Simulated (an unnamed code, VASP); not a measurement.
One calculation of SrCu3Ge, two programs

Contents of POSCAR:

```
SrCu3Ge
1.0
    3.0922691621     -3.0924252483      0.0000000000
    3.0922691621      3.0924252483      0.0000000000
    0.0000000000      0.0000000000      4.9047644548
Sr Cu Ge
1 3 1
Direct
    0.0000000000      0.0000000000      0.9274341636
    0.0000000000      0.5000000000      0.4264961275
    0.5000000000      0.0000000000      0.4264961275
    0.5000000000      0.5000000000      0.6930700534
    0.5000000000      0.5000000000      0.1883584671
```

File INCAR.step1:

```
SYSTEM = SrCu3Ge
ALGO = Normal ; EDIFF = 1E-4
ENCUT = 520 ; GGA = PE
ISMEAR = 0 ; LASPH = .True.
LCHARG = .False. ; LREAL = .False.
LWAVE = .True. ; NBANDS = 36
NELM = 60 ; PREC = Accurate
SIGMA = 0.1
```

Contents of INCAR.step2:

```
SYSTEM = SrCu3Ge
ALGO = Normal ; EDIFF = 1E-6
ENCUT = 520 ; ISIF = 2
ISMEAR = 0 ; ISTART = 1
LASPH = .True. ; LCHARG = .False.
LMIXTAU = .True. ; LREAL = .False.
LWAVE = .False. ; METAGGA = R2SCAN
NBANDS = 36 ; NELM = 60
PREC = Accurate ; SIGMA = 0.1
```

The input KPOINTS:

```
k-points
0
Gamma
  8 8 6
  0 0 0
```

Input for the unnamed code:

```yaml
crystal:
  lattice:
    - [3.0922691621, -3.0924252483, 0.0]
    - [3.0922691621, 3.0924252483, 0.0]
    - [0.0, 0.0, 4.9047644548]
  atoms:
    - { symbol: Sr, position: [0.0, 0.0, 0.9274341636] }
    - { symbol: Cu, position: [0.0, 0.5, 0.4264961275] }
    - { symbol: Cu, position: [0.5, 0.0, 0.4264961275] }
    - { symbol: Cu, position: [0.5, 0.5, 0.6930700534] }
    - { symbol: Ge, position: [0.5, 0.5, 0.1883584671] }
basis:
  ecutwfc: 500
kpoints:
  mp_grid: { grid: [8, 8, 6] }
  band_path:
    path:
      - [[0.0, 0.0, 0.0], [0.0, 0.5, 0.0], [0.5, 0.49997476, 0.0], [0.0, 0.0, 0.0], [0.0, 0.0, 0.5], [0.0, 0.5, 0.5], [0.5, 0.49997476, 0.5], [0.0, 0.0, 0.5]]
      - [[0.0, 0.5, 0.0], [0.0, 0.5, 0.5]]
      - [[0.5, 0.49997476, 0.0], [0.5, 0.49997476, 0.5]]
    npoints: 14
hamiltonian:
  xc: r2scan
scf:
  occupations: { method: gaussian, width: 0.1 }
  n_extra_bands: 12
output:
  forces: true
  stress: true
  eigenvalues: true
  populations: true
  dos: { projected: true, de: 0.02, nscf_kmesh: { grid: [10, 10, 8] } }
  bader: true
  write_density: true
  write_potential: true
  elf: true
  volumetric_format: npy
```

Alike in both runs: task single point; functional r2SCAN; k mesh 8 × 8 × 6; occupations gaussian, width 0.1 eV; no spin polarisation.

```csv
,VASP,unnamed code
version,VASP 6.6.1,unnamed code
potentials or method,"VASP PAW PBE potentials, release 64 (Sr_sv, Cu, Ge_d)","scalar-relativistic, plane waves, PAW"
plane-wave cutoff (eV),520,500
valence electrons in the cell,57,81
```

The unnamed code gave:

| Item | Value |
| --- | --- |
| gap on the k mesh at the Fermi level (eV) | none |
| pressure (GPa) | -2.4 |
| traceless stress, the component that is largest in VASP (GPa) | -0.16 |
| rms of the force components (eV/Å) | 0.066 |

Task: Which values does VASP return?

Result: gap on the k mesh at the Fermi level (eV): none; pressure (GPa): -2.2; traceless stress, the component that is largest in VASP (GPa): -0.19; rms of the force components (eV/Å): 0.065.

VASP's potentials were made for PBE, not for r2SCAN. Atom by atom the forces differ by 0.003 eV/Å (rms over components). A gap of «none» marks a metal or a gap that the smearing closes. VASP's potentials hold 57 valence electrons a cell and the unnamed code's 81, so a difference there can come from the potentials and not from the codes.

How long it took:

|  | unnamed code | VASP |
| --- | --- | --- |
| wall time | 5.8 min | not given |
| run on | 1 thread | 1 core |
| processor | Arm Neoverse V1 | virtual AMD Turin |
| launch command | `dft run input.yaml --threads 1 --pin off --max-ram 2560MiB --backend cpu --events-out ev --progress --plain --runs-dir out` | `mpirun -np 1 vasp_std > vasp.out` |

Each run was timed once on a shared host, so it is rough. A time includes anything else that the run computed. The unnamed code was a development build. These times show the scale of the cost.
